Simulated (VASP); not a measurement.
Wanted: the native input for a VASP 6.6.1 run.

```
Task                   : single point
Functional             : r2SCAN
Potentials or basis    : VASP PAW PBE potentials, release 64 (Cd, Au, Se, Cs_sv)
Cutoff                 : 520 eV
k mesh                 : 3 × 3 × 3, shifted
Occupations            : fermi-dirac, width 0.1 eV
Spin                   : no spin polarisation
Dipole correction      : no
Further INCAR settings : ALGO = Normal; EDIFF = 1e-06; NBANDS = 55
```

CsCdAuSe2:

```
Cd Au Se Cs
1.0
     6.52150   -0.09724    0.00651
     3.36455   -7.06975   -0.04228
    -0.00597   -0.03912   -5.99727
Cd Au Se Cs
2 2 4 2
Cartesian
  4.8238 -0.2270 -3.0404
  4.9310 -6.9580 -3.1306
  6.6754 -6.9501 -6.0105
  0.1493 -0.1191 -5.9679
  6.7223 -5.5811 -4.2634
  6.6087 -1.7314 -4.1621
  3.3044 -1.6958 -1.6943
  3.2764 -5.5351 -1.6710
  3.2590 -3.5593 -4.6888
  6.4605 -3.4701 -1.5401
```

These files were run (other wordings do the same):

POSCAR

```
CsCdAuSe2
1.0
    6.5214959400     -0.0972441300      0.0065115700
    3.3645530100     -7.0697496800     -0.0422802700
   -0.0059706600     -0.0391177600     -5.9972729100
Cd Au Se Cs
2 2 4 2
Direct
    0.7302100000      0.0192500000      0.5076150000
    0.2520830000      0.9778700000      0.5153850000
    0.5238850000      0.9703580000      0.9959340000
    0.0180790000      0.0110920000      0.9950370000
    0.6306440000      0.7768480000      0.7060920000
    0.8960020000      0.2287410000      0.6933520000
    0.3867530000      0.2329890000      0.2812820000
    0.1002190000      0.7800350000      0.2732290000
    0.2446650000      0.4957840000      0.7785950000
    0.7436480000      0.4791980000      0.2542330000
```

INCAR.step1

```
SYSTEM = CsCdAuSe2
PREC = Accurate
ENCUT = 520
ISMEAR = -1
SIGMA = 0.1
LREAL = .False.
LASPH = .True.
NELM = 100
NBANDS = 55
GGA = PE
ALGO = Normal
EDIFF = 1E-4
LWAVE = .True.
LCHARG = .False.
```

INCAR.step2

```
SYSTEM = CsCdAuSe2
PREC = Accurate
ENCUT = 520
EDIFF = 1E-6
ISMEAR = -1
SIGMA = 0.1
LREAL = .False.
LASPH = .True.
NELM = 100
ALGO = Normal
ISIF = 2
LWAVE = .False.
LCHARG = .True.
METAGGA = R2SCAN
LMIXTAU = .True.
LELF = .True.
LVHAR = .True.
NBANDS = 55
ISTART = 1
```

KPOINTS

```
Automatic mesh
0
Gamma
  3 3 3
  0 0.5 0.5
```

Potentials or basis: VASP PAW PBE potentials, release 64 (Cd, Au, Se, Cs_sv).

Launch:

```console
$ cat potpaw_PBE.64/Cd/POTCAR potpaw_PBE.64/Au/POTCAR potpaw_PBE.64/Se/POTCAR potpaw_PBE.64/Cs_sv/POTCAR > POTCAR
$ cp INCAR.step1 INCAR
$ mpirun -np 1 vasp_std > vasp.out
$ cp INCAR.step2 INCAR
$ mpirun -np 1 vasp_std > vasp.out
```

Results of the run:

| Property | Result |
| --- | --- |
| Pressure | 8.3 GPa |
| Largest force | 3.781 eV/Å |
| Band gap on the k mesh | 2.55 eV (least direct gap 3.10 eV) |

Caveat: the cell stands under pressure; the PAW data sets were made with another functional, which shifts forces and pressure a little; spin-orbit coupling is left out, which moves the levels of the heavy elements; a shifted mesh leaves out Γ, where band edges can lie.

Wall time 27 min on 1 thread of Intel(R) Xeon(R) Platinum 8259CL CPU @ 2.50GHz (Skylake/Cascade Lake) (shared host), peak memory 0.52 GiB.
